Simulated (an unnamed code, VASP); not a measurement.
## One calculation of MgSe, two programs

INCAR

```
SYSTEM = MgSe
PREC = Accurate ; ENCUT = 600
EDIFF = 1E-6 ; ISMEAR = 0
SIGMA = 0.01 ; LREAL = .False.
LASPH = .True. ; NELM = 120
ALGO = Normal ; ISIF = 2
LWAVE = .False. ; LCHARG = .False.
NBANDS = 11 ; GGA_COMPAT = .False.
```

Contents of KPOINTS:

```
Automatic mesh
0
Gamma
  6 6 6
  0 0 0
```

POSCAR

```
MgSe
1.0
    0.0000000000      2.9064104941      2.9064104941
    2.9064104941      0.0000000000      2.9064104941
    2.9064104941      2.9064104941      0.0000000000
Mg Se
1 1
Direct
    0.0000000000      0.0000000000      0.0000000000
    0.2500000000      0.2500000000      0.2500000000
```

Input for the unnamed code:

```yaml
crystal:
  lattice:
    - [0.0, 2.9064104941, 2.9064104941]
    - [2.9064104941, 0.0, 2.9064104941]
    - [2.9064104941, 2.9064104941, 0.0]
  atoms:
    - { symbol: Mg, position: [0.0, 0.0, 0.0] }
    - { symbol: Se, position: [0.25, 0.25, 0.25] }
basis:
  ecutwfc: 420
kpoints:
  mp_grid: { grid: [6, 6, 6] }
  band_path:
    path:
      - [0.0, 0.0, 0.0]
      - [0.0, 0.0, 0.0]
      - [0.0, 0.0, 0.0]
      - [0.0, 0.0, 0.0]
      - [0.0, 0.0, 0.0]
      - [0.0, 0.0, 0.0]
      - [0.0, 0.0, 0.0]
      - [0.0, 0.0, 0.0]
      - [0.0, 0.0, 0.0]
      - [0.0, 0.0, 0.0]
      - [0.0, 0.0, 0.0]
      - [0.0, 0.0, 0.0]
      - [0.0, 0.0, 0.0]
      - [0.0, 0.0, 0.0]
      - [0.0, 0.0, 0.0]
      - [0.0, 0.0, 0.0]
      - [0.0, 0.0, 0.0]
      - [0.0, 0.0, 0.0]
      - [0.0, 0.0, 0.0]
      - [0.0, 0.0, 0.0]
      - [0.0, 0.0, 0.0]
      - [0.0, 0.0, 0.0]
      - [0.0, 0.0, 0.0]
      - [0.0, 0.0, 0.0]
      - [0.0, 0.0, 0.0]
      - [0.0, 0.0, 0.0]
      - [0.3, 0.3, 0.0]
      - [0.3166666667, 0.3166666667, 0.0]
      - [0.3333333333, 0.3333333333, 0.0]
      - [0.35, 0.35, 0.0]
      - [0.3666666667, 0.3666666667, 0.0]
      - [0.3833333333, 0.3833333333, 0.0]
      - [0.4, 0.4, 0.0]
      - [0.4166666667, 0.4166666667, 0.0]
      - [0.4333333333, 0.4333333333, 0.0]
      - [0.45, 0.45, 0.0]
      - [0.4666666667, 0.4666666667, 0.0]
      - [0.4833333333, 0.4833333333, 0.0]
      - [0.5, 0.5, 0.0]
      - [0.5, 0.5, 0.5]
      - [0.5, 0.5, 0.5]
      - [0.5, 0.5, 0.5]
      - [0.5, 0.5, 0.5]
      - [0.5, 0.5, 0.5]
      - [0.5, 0.5, 0.5]
      - [0.5, 0.5, 0.5]
      - [0.5, 0.5, 0.5]
      - [0.5, 0.5, 0.5]
      - [0.5, 0.5, 0.5]
      - [0.5, 0.5, 0.5]
      - [0.5, 0.5, 0.5]
      - [0.5, 0.5, 0.5]
    npoints: 1
hamiltonian:
  xc: lda
  pseudopotentials: { kind: paw, paw: { folder: soft_1 } }
scf:
  occupations: { method: fixed }
  n_extra_bands: 5
output:
  eigenvalues: true
```

Alike in both runs: task single point; functional LDA; k mesh 6 × 6 × 6; no spin polarisation.

|  | VASP | unnamed code |
| --- | --- | --- |
| version | VASP 6.6.1 | unnamed code |
| potentials or method | VASP PAW LDA potentials, release 64 (Mg, Se), cutoff 600 eV | scalar-relativistic, plane waves, PAW |
| occupations | gaussian, width 0.01 eV | fixed |
| valence electrons in the cell | 8 | 26 |

|  | VASP | unnamed code | unnamed code less VASP |
| --- | --- | --- | --- |
| gap on the k mesh at the Fermi level (eV) | 2.70 | 2.68 | -0.019 |
| least direct gap on the mesh (eV) | 2.70 | 2.68 | -0.019 |

LDA's correlation is that of Perdew and Zunger in VASP and of Perdew and Wang (1992) in the unnamed code. VASP's potentials hold 8 valence electrons a cell and the unnamed code's 26, so a difference there can come from the potentials and not from the codes.

How long it took:

- unnamed code: 1 s of wall time on 4 threads of an Intel Xeon Platinum 8488C (Sapphire Rapids), started by `dft run input.yaml --threads 4 --pin off --max-ram 10240MiB --backend cpu --events-out ev --progress --plain --runs-dir out`.

Each run was timed once on a shared host, so it is rough. A time includes anything else that the run computed. The unnamed code was a development build. These times show the scale of the cost.
